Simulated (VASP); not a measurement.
# HfTi2Ge3 (P4/mmm) in VASP: notebook

The runs below take HfTi2Ge3 through single point, with PBE.

Program: VASP 6.6.1. These are calculated values, not measurements. Logs are shortened: lines on timing, memory, paths and dates and some standing lists are left out, and cuts for length are marked.

### Step 1. The cell of the first run

It takes space group P4/mmm (No. 123, tetragonal). The conventional cell has a = 3.476 Å, b = 3.476 Å, c = 8.482 Å, α = 90.00°, β = 90.00°, γ = 90.00°. Within 3.8 Å of Hf (site symmetry 4/mmm) lie 2 Ti at 2.87 Å and 8 Ge at 2.90 Å and 4 Hf at 3.48 Å. Ti (site symmetry 4mm) has 5 Ti at 2.74 to 3.48 Å and 8 Ge at 2.80 to 2.81 Å and 1 Hf at 2.87 Å within 3.6 Å. Ge (site symmetry 4mm) has 6 Ge at 2.70 to 3.48 Å and 4 Ti at 2.80 Å and 4 Hf at 2.90 Å within 3.6 Å. Ge (site symmetry 4/mmm) has 6 Ge at 2.70 to 3.48 Å and 8 Ti at 2.81 Å within 3.6 Å.

### Step 2. Single point, PBE

INCAR

```
SYSTEM = HfTi2Ge3
PREC = Accurate
ENCUT = 500
EDIFF = 1E-6
ISMEAR = 0
SIGMA = 0.2
LREAL = .FALSE.
LASPH = .TRUE.
NELM = 120
ALGO = Normal
ISIF = 2
LWAVE = .FALSE.
LCHARG = .FALSE.
GGA = PE
NBANDS = 47
GGA_COMPAT = .FALSE.
```

KPOINTS

```
Automatic mesh
0
G
  5 5 2
  0 0 0
```

POSCAR

```
HfTi2Ge3
1.0
    3.4756701045      0.0000000000      0.0000000000
    0.0000000000      3.4756701045      0.0000000000
    0.0000000000      0.0000000000      8.4823707139
Hf Ti Ge
1 2 3
Direct
    0.0000000000      0.0000000000      0.0000000000
    0.0000000000      0.0000000000      0.6616370574
    0.0000000000      0.0000000000      0.3383629426
    0.5000000000      0.5000000000      0.8188675815
    0.5000000000      0.5000000000      0.1811324185
    0.5000000000      0.5000000000      0.5000000000
```

Potentials or basis: VASP PAW PBE potentials, release 64 (Hf_pv, Ti_sv, Ge_d).

Run with:

```console
$ cat potpaw_PBE.64/Hf_pv/POTCAR potpaw_PBE.64/Ti_sv/POTCAR potpaw_PBE.64/Ge_d/POTCAR > POTCAR
$ mpirun -np 1 vasp_std > vasp.out
```

OUTCAR:

```text
SYSTEM = HfTi2Ge3
   PREC = Accurate
   ENCUT = 500
   EDIFF = 1E-6
   ISMEAR = 0
   LREAL = .FALSE.
   LASPH = .TRUE.
   NELM = 120
   ISIF = 2
   GGA = PE

 ion  position               nearest neighbor table
   1  0.000  0.000  0.000-   2 2.87   3 2.87   4 2.90   5 2.90   4 2.90   5 2.90   4 2.90   5 2.90
                             4 2.90   5 2.90
   2  0.000  0.000  0.662-   3 2.74   4 2.80   4 2.80   4 2.80   4 2.80   6 2.81   6 2.81   6 2.81
                             6 2.81   1 2.87
   3  0.000  0.000  0.338-   2 2.74   5 2.80   5 2.80   5 2.80   5 2.80   6 2.81   6 2.81   6 2.81
                             6 2.81   1 2.87
   4  0.500  0.500  0.819-   6 2.70   2 2.80   2 2.80   2 2.80   2 2.80   1 2.90   1 2.90   1 2.90
                             1 2.90
   5  0.500  0.500  0.181-   6 2.70   3 2.80   3 2.80   3 2.80   3 2.80   1 2.90   1 2.90   1 2.90
                             1 2.90
   6  0.500  0.500  0.500-   4 2.70   5 2.70   2 2.81   3 2.81   2 2.81   3 2.81   2 2.81   3 2.81
                             2 2.81   3 2.81

  LATTYP: Found a simple tetragonal cell.
 ALAT       =     3.4756701045
 C/A-ratio  =     2.4404993739

  Lattice vectors:

 A1 = (   3.4756701045,   0.0000000000,   0.0000000000)
 A2 = (   0.0000000000,   3.4756701045,   0.0000000000)
 A3 = (   0.0000000000,   0.0000000000,   8.4823707139)

Analysis of symmetry for initial positions (statically):
=====================================================================
 Subroutine PRICEL returns:
 Original cell was already a primitive cell.

 Routine SETGRP: Setting up the symmetry group for a
 simple tetragonal supercell.

 Subroutine GETGRP returns: Found 16 space group operations
 (whereof 16 operations were pure point group operations)
 out of a pool of 16 trial point group operations.

The static configuration has the point symmetry D_4h.

Analysis of symmetry for dynamics (positions and initial velocities):
=====================================================================
 Subroutine PRICEL returns:
 Original cell was already a primitive cell.

 Routine SETGRP: Setting up the symmetry group for a
 simple tetragonal supercell.

 Subroutine GETGRP returns: Found 16 space group operations
 (whereof 16 operations were pure point group operations)
 out of a pool of 16 trial point group operations.

The dynamic configuration has the point symmetry D_4h.

 Subroutine INISYM returns: Found 16 space group operations
[... 94 lines left out ...]
   EDIFFG = 0.1E-04   stopping-criterion for IOM
   NSW    =      0    number of steps for IOM
   IBRION =     -1    ionic relax: 0-MD 1-quasi-New 2-CG
   NFREE  =      0    steps in history (QN), initial steepest desc. (CG)
   ISIF   =      2    stress and relaxation
   ISYM   =      2    0-nonsym 1-usesym 2-fastsym
   POTIM  = 0.5000    time-step for ionic-motion
   TEBEG  =    0.0;   TEEND  =   0.0 temperature during run
   PSTRESS=    0.0 pullay stress
   NELECT =      76.0000    total number of electrons
   NUPDOWN=      -1.0000    fix difference up-down
   EMIN   =  10.00;   EMAX   =-10.00  energy-range for DOS
   EFERMI =   0.00;   METHOD = LEGACY
   ISMEAR =     0;   SIGMA  =   0.20  broadening in eV -4-tet -1-fermi 0-gaus
   EFERMI_NEDOS =   21; number of points for ismear=-14 and -15
   IALGO  =     38    algorithm
   IMIX   =      4    mixing-type and parameters
     AMIX     =   0.40;   BMIX     =  1.00
     AMIX_MAG =   1.60;   BMIX_MAG =  1.00
  volume/ion in A,a.u.               =      17.08       115.25
  Fermi-wavevector in a.u.,A,eV,Ry     =   1.481885  2.800357 29.878175  2.195984
  Thomas-Fermi vector in A             =   2.595740
   LORBIT       =      0    0 simple, 1 ext, 2 COOP (PROOUT), +10 PAW based schemes
   GGA     = PE    functional components
   LHFCALC =     F    Hartree Fock is set to
   AEXX    =    0.0000 exact exchange contribution
   IVDW    =     0    specifies the selected vdW correction
   LEPSILON=     F    determine dielectric tensor
   LRPA    =     F    only Hartree local field effects (RPA)
 non-spin polarized calculation
 Gauss-broadening in eV      SIGMA  =   0.20
  energy-cutoff  :      500.00
  volume of cell :      102.47
 maximum number of plane-waves:      2619
 NGX is ok and might be reduce to    28

 number of electron      75.9999969 magnetization

 Free energy of the ion-electron system (eV)
  ---------------------------------------------------
  ext. energy  EPLUGINS =         0.00000000
  ---------------------------------------------------
  free energy    TOTEN  =       -41.37140643 eV

  energy without entropy =      -41.28154232  energy(sigma->0) =      -41.32647438

 E-fermi :   8.0287     XC(G=0): -11.8508

 val. band max:        8.0273648245   @ k =   0.0000   0.0000   0.5000
 cond. band min:       8.0401586640   @ k =   0.4000   0.0000   0.0000
 fundamental gap:      0.0127938396
 Fermi energy:         8.0287065396

 k-point     1 :       0.0000    0.0000    0.0000
  band No.  band energies     occupation
      1     -48.9144      2.00000
      2     -48.8749      2.00000
      3     -25.2486      2.00000
      4     -25.2486      2.00000
      5     -25.2146      2.00000
      6     -25.2146      2.00000
[... 589 lines left out ...]
     46      10.8329      0.00000
     47      10.8953      0.00000

------------------------ aborting loop because EDIFF is reached ----------------------------------------

  FORCE on cell =-STRESS in cart. coord.  units (eV):
  Direction    XX          YY          ZZ          XY          YZ          ZX
  --------------------------------------------------------------------------------------
  -------------------------------------------------------------------------------------
  Total        0.3002138      0.3002138     -0.5001518      0.0000000      0.0000000      0.0000000
  in kB        4.6940407      4.6940407     -7.8202039      0.0000000      0.0000000      0.0000000
  external PRESSURE =       0.5226258 kB  Pullay stress =       0.0000000 kB

 VOLUME and BASIS-vectors are now :
 -----------------------------------------------------------------------------
  energy-cutoff  :      500.00
  volume of cell :      102.47
      direct lattice vectors                 reciprocal lattice vectors
     3.475670104  0.000000000  0.000000000     0.287714303  0.000000000  0.000000000
     0.000000000  3.475670104  0.000000000     0.000000000  0.287714303  0.000000000
     0.000000000  0.000000000  8.482370714     0.000000000  0.000000000  0.117891570

 POSITION                                       TOTAL-FORCE (eV/Angst)
 -----------------------------------------------------------------------------------
      0.00000      0.00000      0.00000         0.000000      0.000000      0.000000
      0.00000      0.00000      5.61225         0.000000      0.000000      0.076425
      0.00000      0.00000      2.87012         0.000000      0.000000     -0.076425
      1.73784      1.73784      6.94594         0.000000      0.000000      0.069614
      1.73784      1.73784      1.53643        -0.000000     -0.000000     -0.069614
      1.73784      1.73784      4.24119         0.000000      0.000000      0.000000
 -----------------------------------------------------------------------------------
    total drift:                                0.000000      0.000000      0.000000

  FREE ENERGIE OF THE ION-ELECTRON SYSTEM (eV)
  ---------------------------------------------------
  free  energy   TOTEN  =       -41.3714064338 eV

  energy  without entropy=      -41.2815423181  energy(sigma->0) =      -41.32647438
```

stdout:

```text
POSCAR found type information on POSCAR HfTiGe
 POSCAR found :  3 types and       6 ions
 scaLAPACK will be used
 LDA part: xc-table for (Slater+PW92), standard interpolation
 POSCAR, INCAR and KPOINTS ok, starting setup
 FFT: planning ... GRIDC
 FFT: planning ... GRID_SOFT
 FFT: planning ... GRID
 WAVECAR not read
 entering main loop
```

Run time: 61 s. Hardware: 1 thread of Intel Xeon (Emerald Rapids), shared host; peak memory 0.24 GiB.

Results:

* Free energy: -41.3714 eV
* Pressure: 0.1 GPa
* Largest force: 0.076 eV/Å
* Band gap on the k mesh: zero (bands 38 and 39 overlap by 0.71 eV)

Forces on the atoms (eV/Å):
```
Hf   0.000  0.000  0.000
Ti   0.000  0.000  0.076
Ti   0.000  0.000 -0.076
Ge   0.000  0.000  0.070
Ge   0.000  0.000 -0.070
Ge   0.000  0.000  0.000
```

Caveat: the k points lie up to 0.37 Å⁻¹ apart, too coarse for converged energies and pressures of a metal; spin-orbit coupling is left out, which moves the levels of the heavy elements.

### Step 3. Single point, PBE

This run uses another cell than the first one, of 31.68 Å³/atom.

INCAR

```
SYSTEM = HfTi2Ge3
PREC = Accurate ; ENCUT = 500
EDIFF = 1E-6 ; ISMEAR = 0
SIGMA = 0.2 ; LREAL = .False.
LASPH = .True. ; NELM = 120
ALGO = Normal ; ISIF = 2
LWAVE = .False. ; LCHARG = .False.
GGA = PE ; NBANDS = 47
GGA_COMPAT = .False.
```

KPOINTS

```
Automatic mesh
0
Gamma
  4 4 2
  0 0 0
```

POSCAR

```
HfTi2Ge3
1.0
    5.0242717437      0.0000000000      0.0000000000
    0.0000000000      5.0242717437      0.0000000000
    0.0000000000      0.0000000000      7.5310730572
Hf Ti Ge
1 2 3
Direct
    0.5000000000      0.5000000000      0.5000000000
    0.5000000000      0.5000000000      0.8458136359
    0.5000000000      0.5000000000      0.1541863641
    0.0000000000      0.5000000000      0.0000000000
    0.5000000000      0.0000000000      0.0000000000
    0.0000000000      0.0000000000      0.0000000000
```

Potentials or basis: VASP PAW PBE potentials, release 64 (Hf_pv, Ti_sv, Ge_d).

Run with:

```console
$ cat potpaw_PBE.64/Hf_pv/POTCAR potpaw_PBE.64/Ti_sv/POTCAR potpaw_PBE.64/Ge_d/POTCAR > POTCAR
$ mpirun -np 1 vasp_std > vasp.out
```

Wall time 2.1 min (1 thread of Intel Xeon 8481C, shared host); peak memory 0.34 GiB.

The run converged. Its results:

| Quantity | Value |
| --- | --- |
| Free energy | -32.4294 eV |
| Pressure | -0.1 GPa |
| Largest force | 0.074 eV/Å |
| Band gap on the k mesh | zero (bands 38 and 39 overlap by 0.25 eV) |

Forces in eV/Å, atoms in the order of the input:
```
Hf   0.000  0.000  0.000
Ti   0.000  0.000 -0.074
Ti   0.000  0.000  0.074
Ge   0.000  0.000  0.000
Ge   0.000  0.000  0.000
Ge   0.000  0.000  0.000
```

Stress tensor (GPa, compression positive):
```
 0.00  0.00  0.00
 0.00  0.00  0.00
 0.00  0.00 -0.20
```

Levels at points of the mesh, in eV from the Fermi level:
```csv
k point,band 34,band 35,band 36,band 37,band 38,band 39,band 40,band 41,band 42,band 43
"(0.00, 0.00, 0.00)",-1.13,-1.06,-1.06,-0.81,-0.14,-0.14,0.10,0.36,1.37,1.40
"(0.50, 0.00, 0.00)",-1.83,-1.76,-0.66,-0.60,-0.09,0.12,0.81,1.14,1.17,1.20
"(0.50, 0.50, 0.00)",-0.98,-0.75,-0.46,-0.46,0.11,0.27,0.67,0.67,0.93,1.18
"(0.00, 0.00, 0.50)",-1.31,-1.31,-1.03,-0.29,0.03,0.20,0.42,0.42,0.80,0.91
"(0.50, 0.00, 0.50)",-2.20,-1.15,-0.85,-0.25,-0.15,0.37,0.61,0.86,1.19,1.35
"(0.50, 0.50, 0.50)",-1.02,-1.02,-0.99,-0.95,-0.13,0.49,0.63,0.91,0.93,1.73
```

Caveat: the k points lie up to 0.42 Å⁻¹ apart; spin-orbit coupling is left out, which moves the levels of the heavy elements.

The gap in the log of VASP goes by the Fermi energy; the results here count the filled bands.